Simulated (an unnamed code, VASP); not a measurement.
**MgSe in VASP and in the unnamed code**

INCAR

```
PREC = Accurate
ENCUT = 520
EDIFF = 1E-8
ISMEAR = -1
SIGMA = 0.01
LREAL = False
LASPH = True
NELM = 120
ALGO = Normal
ISIF = 2
LWAVE = False
LCHARG = False
GGA = PS
LEFG = True
NBANDS = 16
GGA_COMPAT = False
```

Contents of KPOINTS:

```
Automatic mesh
0
Gamma
  7 7 4
```

Contents of POSCAR:

```
MgSe
1.0
    4.1370378691      0.0000000000      0.0000000000
   -2.0685189345      3.5827798910      0.0000000000
    0.0000000000      0.0000000000      6.8167178300
Mg Se
2 2
Direct
    0.6666666667      0.3333333333      0.4983122400
    0.3333333333      0.6666666667      0.9983122400
    0.6666666667      0.3333333333      0.8766877600
    0.3333333333      0.6666666667      0.3766877600
```

Input for the unnamed code:

```yaml
crystal:
  lattice:
    - [4.1370378691, 0.0, 0.0]
    - [-2.0685189345, 3.582779891, 0.0]
    - [0.0, 0.0, 6.81671783]
  atoms:
    - { symbol: Mg, position: [0.6666666667, 0.3333333333, 0.49831224] }
    - { symbol: Mg, position: [0.3333333333, 0.6666666667, 0.99831224] }
    - { symbol: Se, position: [0.6666666667, 0.3333333333, 0.87668776] }
    - { symbol: Se, position: [0.3333333333, 0.6666666667, 0.37668776] }
kpoints:
  mp_grid: { grid: [7, 7, 4] }
scf:
  occupations: { method: fermi_dirac, width: 0.01 }
hamiltonian:
  xc: pbesol
  pseudopotentials: { kind: all_electron, datasets: crystal }
output:
  forces: true
  stress: true
  eigenvalues: true
  efg: { contact_densities: true }
```

Change from the starting cell: equal xx and yy strain of -2 %, crystal datasets.

Alike in both runs: task electric field gradients; functional PBEsol; k mesh 7 × 7 × 4; occupations fermi-dirac, width 0.01 eV; no spin polarisation.

```csv
,VASP,unnamed code
version,VASP 6.6.1,unnamed code
potentials or method,"VASP PAW PBE potentials, release 64 (Mg, Se), cutoff 520 eV","all-electron PAW with datasets made for the crystal, scalar-relativistic"
```

The unnamed code gave:

* gap on the k mesh at the Fermi level (eV): 2.72
* pressure (GPa): 1.8
* traceless stress, the component that is largest in VASP (GPa): -1.30
* rms of the force components (eV/Å): 0.080
* size of Vzz on the site where it differs most (V/Å²): 9.5

**Question.** Which values does VASP return?

**Answer.** gap on the k mesh at the Fermi level (eV): 2.73; pressure (GPa): 1.8; traceless stress, the component that is largest in VASP (GPa): -1.31; rms of the force components (eV/Å): 0.081; size of Vzz on the site where it differs most (V/Å²): 9.9.

VASP's potentials were made for PBE, not for PBEsol. Atom by atom the forces differ by 0.001 eV/Å (rms over components). The unnamed code ran all-electron here, and VASP with PAW potentials.

Cost of the runs:

|  | VASP | unnamed code |
| --- | --- | --- |
| wall time | not given | 7.8 s |
| run on | 1 core | 1 thread |
| processor | Intel Xeon 6975P-C | Arm Neoverse V2 |
| launch command | `mpirun -np 1 vasp_std > vasp.out` | `dft run input.yaml --threads 1 --pin off --max-ram 6144MiB --backend cpu --events-out ev --progress --plain --runs-dir out` |

Each time is that of a single run on a shared host, so it is rough. A run may also have computed things that aren't shown. The unnamed code was a development build.
